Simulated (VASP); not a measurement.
# Ti2O (P-3m1) in VASP: single point with r2SCAN

Aim: the single point of Ti2O with r2SCAN.

Program: VASP 6.6.1. These are calculated values, not measurements. Logs are shortened: lines on timing, memory, paths and dates and some standing lists are left out, and cuts for length are marked.

### 1 The cell of the first run

The structure is trigonal, space group P-3m1 (No. 164). The conventional cell has a = 2.951 Å, b = 2.951 Å, c = 11.628 Å, α = 90.00°, β = 90.00°, γ = 120.00°. Within 2.8 Å of Ti (site symmetry 3m) lie 3 O at 2.14 Å. Ti (site symmetry 3m) has 3 O at 2.14 Å and 12 Ti at 2.80 to 3.10 Å within 3.1 Å. O (site symmetry 3m) has 6 Ti at 2.14 Å within 2.8 Å.

### 2 Single point, r2SCAN (the distance across one plane changed)

The input, POSCAR:

```
Ti2O
1.0
   -1.4757173909     -2.5560174986      0.0000000000
    1.4757173909     -2.5560174986      0.0000000000
    0.0000000000      0.0000000000     11.6280088048
Ti O
4 2
Direct
    0.3333333333      0.3333333333      0.7323217389
    0.3333333333      0.3333333333      0.3183209857
    0.6666666667      0.6666666667      0.0956797674
    0.6666666667      0.6666666667      0.5096805205
    1.0000000000      0.0000000000      0.2070003766
    1.0000000000      0.0000000000      0.6210011297
```

The input, INCAR.step1:

```
PREC = Accurate ; ENCUT = 520
ISMEAR = 0 ; SIGMA = 0.15
LREAL = False ; LASPH = True
NELM = 60 ; NBANDS = 39
GGA = PE ; ALGO = Normal
EDIFF = 1E-4 ; LWAVE = True
LCHARG = False
```

The input, INCAR.step2:

```
PREC = Accurate ; ENCUT = 520
EDIFF = 1E-7 ; ISMEAR = 0
SIGMA = 0.15 ; LREAL = False
LASPH = True ; NELM = 60
ALGO = Normal ; ISIF = 2
LWAVE = False ; LCHARG = False
METAGGA = R2SCAN ; LMIXTAU = True
NBANDS = 39 ; ISTART = 1
```

The input, KPOINTS:

```
regular mesh
0
Gamma
  18 18 5
```

Potentials or basis: VASP PAW PBE potentials, release 64 (Ti_sv, O).

The run is started by

```console
$ cat potpaw_PBE.64/Ti_sv/POTCAR potpaw_PBE.64/O/POTCAR > POTCAR
$ cp INCAR.step1 INCAR
$ mpirun -np 1 vasp_std > vasp.out
$ cp INCAR.step2 INCAR
$ mpirun -np 1 vasp_std > vasp.out
```

OUTCAR:

```text
PREC = Accurate
   ENCUT = 520
   EDIFF = 1E-7
   ISMEAR = 0
   LREAL = False
   LASPH = True
   NELM = 60
   ISIF = 2
   METAGGA = R2SCAN
   ISTART = 1

 ion  position               nearest neighbor table
   1  0.333  0.333  0.732-   6 2.14   6 2.14   6 2.14
   2  0.333  0.333  0.318-   5 2.14   5 2.14   5 2.14   4 2.80   4 2.80   4 2.80
   3  0.667  0.667  0.096-   5 2.14   5 2.14   5 2.14
   4  0.667  0.667  0.510-   6 2.14   6 2.14   6 2.14   2 2.80   2 2.80   2 2.80
   5  0.000  0.000  0.207-   2 2.14   2 2.14   2 2.14   3 2.14   3 2.14   3 2.14
   6  0.000  0.000  0.621-   1 2.14   4 2.14   4 2.14   4 2.14   1 2.14   1 2.14

  LATTYP: Found a hexagonal cell.
 ALAT       =     2.9514347818
 C/A-ratio  =     3.9397817213

  Lattice vectors:

 A1 = (  -1.4757173909,   2.5560174986,   0.0000000000)
 A2 = (  -1.4757173909,  -2.5560174986,   0.0000000000)
 A3 = (   0.0000000000,   0.0000000000,  11.6280088048)

Analysis of symmetry for initial positions (statically):
=====================================================================
 Subroutine PRICEL returns:
 Original cell was already a primitive cell.

 Routine SETGRP: Setting up the symmetry group for a
 hexagonal supercell.

 Subroutine GETGRP returns: Found 12 space group operations
 (whereof  6 operations were pure point group operations)
 out of a pool of 24 trial point group operations.

The static configuration has the point symmetry C_3v.
 The point group associated with its full space group is D_3d.

Analysis of symmetry for dynamics (positions and initial velocities):
=====================================================================
 Subroutine PRICEL returns:
 Original cell was already a primitive cell.

 Routine SETGRP: Setting up the symmetry group for a
 hexagonal supercell.

 Subroutine GETGRP returns: Found 12 space group operations
 (whereof  6 operations were pure point group operations)
 out of a pool of 24 trial point group operations.

The dynamic configuration has the point symmetry C_3v.
 The point group associated with its full space group is D_3d.

 Subroutine INISYM returns: Found 12 space group operations
 (whereof  6 operations are pure point group operations),
 and found     1 'primitive' translations

----------------------------------------------------------------------------------------

[... 102 lines left out ...]
   EDIFFG = 0.1E-05   stopping-criterion for IOM
   NSW    =      0    number of steps for IOM
   IBRION =     -1    ionic relax: 0-MD 1-quasi-New 2-CG
   NFREE  =      0    steps in history (QN), initial steepest desc. (CG)
   ISIF   =      2    stress and relaxation
   ISYM   =      2    0-nonsym 1-usesym 2-fastsym
   POTIM  = 0.5000    time-step for ionic-motion
   TEBEG  =    0.0;   TEEND  =   0.0 temperature during run
   PSTRESS=    0.0 pullay stress
   NELECT =      60.0000    total number of electrons
   NUPDOWN=      -1.0000    fix difference up-down
   EMIN   =  10.00;   EMAX   =-10.00  energy-range for DOS
   EFERMI =   0.00;   METHOD = LEGACY
   ISMEAR =     0;   SIGMA  =   0.15  broadening in eV -4-tet -1-fermi 0-gaus
   EFERMI_NEDOS =   21; number of points for ismear=-14 and -15
   IALGO  =     38    algorithm
   IMIX   =      4    mixing-type and parameters
     AMIX     =   0.40;   BMIX     =  1.00
     AMIX_MAG =   1.60;   BMIX_MAG =  1.00
  volume/ion in A,a.u.               =      14.62        98.66
  Fermi-wavevector in a.u.,A,eV,Ry     =   1.442418  2.725775 28.307868  2.080570
  Thomas-Fermi vector in A             =   2.560940
   LORBIT       =      0    0 simple, 1 ext, 2 COOP (PROOUT), +10 PAW based schemes
   METAGGA = R2SCAN    functional components
   LHFCALC =     F    Hartree Fock is set to
   AEXX    =    0.0000 exact exchange contribution
   IVDW    =     0    specifies the selected vdW correction
   LEPSILON=     F    determine dielectric tensor
   LRPA    =     F    only Hartree local field effects (RPA)
 non-spin polarized calculation
 Gauss-broadening in eV      SIGMA  =   0.15
  energy-cutoff  :      520.00
  volume of cell :       87.72
 maximum number of plane-waves:      2432
 NGX is ok and might be reduce to    24

 number of electron      59.9999996 magnetization

 Free energy of the ion-electron system (eV)
  ---------------------------------------------------
  ext. energy  EPLUGINS =         0.00000000
  ---------------------------------------------------
  free energy    TOTEN  =       -73.13986039 eV

  energy without entropy =      -73.07565232  energy(sigma->0) =      -73.10775635

 E-fermi :   7.7254     XC(G=0): -11.8502

 val. band max:        7.7213438959   @ k =   0.2222   0.0556   0.2000
 cond. band min:       7.7404165232   @ k =   0.1667   0.2222   0.2000
 fundamental gap:      0.0190726274
 Fermi energy:         7.7254063925

 k-point     1 :       0.0000    0.0000    0.0000
  band No.  band energies     occupation
      1     -52.0613      2.00000
      2     -52.0606      2.00000
      3     -51.8799      2.00000
      4     -51.7865      2.00000
      5     -27.5820      2.00000
      6     -27.5181      2.00000
[... 997 lines left out ...]
     38      10.2732      0.00000
     39      10.4726      0.00000

 [... further k-points ...]

------------------------ aborting loop because EDIFF is reached ----------------------------------------

  FORCE on cell =-STRESS in cart. coord.  units (eV):
  Direction    XX          YY          ZZ          XY          YZ          ZX
  --------------------------------------------------------------------------------------
  -------------------------------------------------------------------------------------
  Total       -2.2443590     -2.2443590     -2.4991971      0.0000000      0.0000000      0.0000000
  in kB      -40.9921357    -40.9921357    -45.6466297      0.0000000      0.0000000      0.0000000
  external PRESSURE =     -42.5436337 kB  Pullay stress =       0.0000000 kB

 VOLUME and BASIS-vectors are now :
 -----------------------------------------------------------------------------
  energy-cutoff  :      520.00
  volume of cell :       87.72
      direct lattice vectors                 reciprocal lattice vectors
    -1.475717391 -2.556017499  0.000000000    -0.338818261 -0.195616814  0.000000000
     1.475717391 -2.556017499  0.000000000     0.338818261 -0.195616814  0.000000000
     0.000000000  0.000000000 11.628008805     0.000000000  0.000000000  0.085999247

 POSITION                                       TOTAL-FORCE (eV/Angst)
 -----------------------------------------------------------------------------------
      0.00000     -1.70401      8.51544        -0.000000      0.000000      0.881983
      0.00000     -1.70401      3.70144        -0.000000     -0.000000     -0.173926
      0.00000     -3.40802      1.11257        -0.000000     -0.000000     -0.881983
      0.00000     -3.40802      5.92657        -0.000000      0.000000      0.173926
      0.00000      0.00000      2.40700         0.000000      0.000000      0.291226
      0.00000      0.00000      7.22101        -0.000000      0.000000     -0.291226
 -----------------------------------------------------------------------------------
    total drift:                                0.000000      0.000000      0.000018

  FREE ENERGIE OF THE ION-ELECTRON SYSTEM (eV)
  ---------------------------------------------------
  free  energy   TOTEN  =       -73.1398603861 eV

  energy  without entropy=      -73.0756523211  energy(sigma->0) =      -73.10775635
```

OUTCAR.step1:

```text
PREC = Accurate
   ENCUT = 520
   ISMEAR = 0
   LREAL = False
   LASPH = True
[... 1247 lines left out ...]
      0.00000     -3.40802      1.11257        -0.000000      0.000000     -0.760028
      0.00000     -3.40802      5.92657         0.000000      0.000000      0.280437
      0.00000      0.00000      2.40700         0.000000      0.000000      0.209043
      0.00000      0.00000      7.22101         0.000000     -0.000000     -0.209043
 -----------------------------------------------------------------------------------
    total drift:                                0.000000      0.000000      0.000014

  FREE ENERGIE OF THE ION-ELECTRON SYSTEM (eV)
  ---------------------------------------------------
  free  energy   TOTEN  =       -49.7507213261 eV

  energy  without entropy=      -49.6739036717  energy(sigma->0) =      -49.71231250
```

Run time: 59 min. Hardware: 1 thread of Oxide Virtual Turin-like, shared host; peak memory 0.51 GiB.

What came out:

| Item | Value |
| --- | --- |
| Free energy | -73.1399 eV |
| Pressure | -4.3 GPa |
| Largest force | 0.882 eV/Å |
| Band gap on the k mesh | zero (bands 30 and 31 overlap by 0.46 eV) |

Forces in eV/Å, atoms in the order of the input:
```
Ti   0.000  0.000  0.882
Ti   0.000  0.000 -0.174
Ti   0.000  0.000 -0.882
Ti   0.000  0.000  0.174
O    0.000  0.000  0.291
O    0.000  0.000 -0.291
```

Caveat: the cell differs from its parent crystal (the distance across one plane changed); the cell stands under tension; the PAW data sets were made with another functional, which shifts forces and pressure a little.
